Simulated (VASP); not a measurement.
# V: relaxation of cell and atoms with PBEsol

Crystal: V.

```
CELL_PARAMETERS angstrom
4.80030 0.00000 0.00000
0.00000 4.80030 0.00000
0.00000 0.00000 4.80030
ATOMIC_POSITIONS crystal
V 0.00000 0.00000 0.00000
V 0.50000 0.50000 0.50000
V 0.25000 0.00000 0.50000
V 0.75000 0.00000 0.50000
V 0.50000 0.25000 0.00000
V 0.50000 0.75000 0.00000
V 0.00000 0.50000 0.25000
V 0.00000 0.50000 0.75000
```

| Property | Result |
| --- | --- |
| Program | VASP 6.6.1 |
| Task | relaxation of cell and atoms |
| Functional | PBEsol |
| Potentials or basis | VASP PAW PBE potentials, release 64 (V_sv) |
| Cutoff | 500 eV |
| k mesh | 5 × 5 × 5 |
| Occupations | fermi-dirac, width 0.1 eV |
| Spin | no spin polarisation |
| Dipole correction | no |
| Further INCAR settings | ALGO = Normal; EDIFF = 1e-07; IBRION = 2; EDIFFG = -0.01; NSW = 80; ISIF = 3 |

```yaml
Relaxed_volume: 13.23 Å³/atom
Relaxed_cell: a = 4.730 Å, b = 4.730 Å, c = 4.730 Å, α = 90.00°, β = 90.00°, γ = 90.00°
Space_group_after_relaxing_to_0.1_Å: Pm-3n (No. 223)
Energy_gained_by_relaxing: 15.5 meV/atom
Ionic_steps: 4
Pressure_after_relaxing: 0.0 GPa
Band_gap_on_the_k_mesh: zero (bands 52 and 53 overlap by 0.13 eV)
```

Step by step:
```csv
step,energy change (eV),largest force (eV/Å),pressure (GPa),volume (Å³)
1,0.0000,0.0000,-8.06,110.61
2,0.1057,0.0000,12.87,99.85
3,-0.1243,0.0000,-0.13,105.91
4,-0.1243,0.0000,0.04,105.81
```

Final structure:
```
CELL_PARAMETERS angstrom
4.72987 0.00000 0.00000
0.00000 4.72987 0.00000
0.00000 0.00000 4.72987
ATOMIC_POSITIONS crystal
V 0.00000 0.00000 0.00000
V 0.50000 0.50000 0.50000
V 0.25000 0.00000 0.50000
V 0.75000 0.00000 0.50000
V 0.50000 0.25000 0.00000
V 0.50000 0.75000 0.00000
V 0.00000 0.50000 0.25000
V 0.00000 0.50000 0.75000
```

Levels at points of the mesh, in eV from the Fermi level:
| k point | band 48 | band 49 | band 50 | band 51 | band 52 | band 53 | band 54 | band 55 | band 56 | band 57 |
| --- | --- | --- | --- | --- | --- | --- | --- | --- | --- | --- |
| (0.00, 0.00, 0.00) | -0.62 | -0.62 | -0.62 | -0.62 | -0.62 | 0.00 | 0.00 | 0.61 | 0.61 | 0.61 |

It took 3.6 min on 1 thread of Intel(R) Xeon(R) Processor (Emerald Rapids), on a shared host, peak memory 0.23 GiB.

Caveat: the PAW data sets were made with another functional, which shifts forces and pressure a little.
